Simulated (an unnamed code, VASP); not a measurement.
One calculation of TiSi2, two programs

File INCAR:

```
SYSTEM = TiSi2
  PREC = Accurate
  ENCUT = 520
  EDIFF = 1E-6
  ISMEAR = 0
  SIGMA = 0.15
  LREAL = .False.
  LASPH = .True.
  NELM = 80
  ALGO = Normal
  ISIF = 2
  LWAVE = .False.
  LCHARG = .False.
  GGA = PE
  NBANDS = 17
```

The input KPOINTS:

```
Automatic mesh
0
Gamma
  22 22 22
  0 0 0
```

The input POSCAR:

```
TiSi2
1.0
   -1.4856866039      1.6196624479      4.2047460604
    1.4856866039     -1.6196624479      4.2047460604
    1.4856866039      1.6196624479     -4.2047460604
Ti Si
1 2
Direct
    0.0000000000      0.0000000000      0.0000000000
    0.3296402049      0.3296402049      0.0000000000
    0.6703597951      0.6703597951      0.0000000000
```

Input for the unnamed code:

```yaml
crystal:
  lattice:
    - [-1.4856866039, 1.6196624479, 4.2047460604]
    - [1.4856866039, -1.6196624479, 4.2047460604]
    - [1.4856866039, 1.6196624479, -4.2047460604]
  atoms:
    - { symbol: Ti, position: [0.0, 0.0, 0.0] }
    - { symbol: Si, position: [0.3296402049, 0.3296402049, 0.0] }
    - { symbol: Si, position: [0.6703597951, 0.6703597951, 0.0] }
basis:
  ecutwfc: 420
kpoints:
  mp_grid: { grid: [22, 22, 22] }
hamiltonian:
  xc: pbe
scf:
  occupations: { method: gaussian, width: 0.15 }
output:
  forces: true
  stress: true
  eigenvalues: true
```

Change from the starting cell: strain -0.0500 x Voigt [0, 1, 0, 0, 0, 0], atoms carried along.

Alike in both runs: task single point; functional PBE; k mesh 22 × 22 × 22; occupations gaussian, width 0.15 eV; no spin polarisation.

```csv
,VASP,unnamed code
version,VASP 6.6.1,unnamed code
potentials or method,"VASP PAW PBE potentials, release 64 (Ti_sv, Si)","scalar-relativistic, plane waves, PAW"
plane-wave cutoff (eV),520,420
valence electrons in the cell,20,20
```

```csv
,VASP,unnamed code,unnamed code less VASP
gap on the k mesh at the Fermi level (eV),none,none,-
pressure (GPa),8.3,8.3,+0.06
"traceless stress, the component that is largest in VASP (GPa)",5.36,5.36,-0.002
rms of the force components (eV/Å),0.093,0.093,-0.0001
```

Atom by atom the forces differ by 0.000 eV/Å (rms over components). A gap of «none» marks a metal or a gap that the smearing closes.

Cost of the runs:

- unnamed code: 14 s of wall time on 1 thread of an AMD EPYC 9R45 (Zen 5), started by `dft run input.yaml --threads 1 --pin off --max-ram 2560MiB --backend cpu --events-out ev --progress --plain --runs-dir out`.

Each time is that of a single run on a shared host, so it is rough. A run may also have computed things that aren't shown. The unnamed code was a development build.
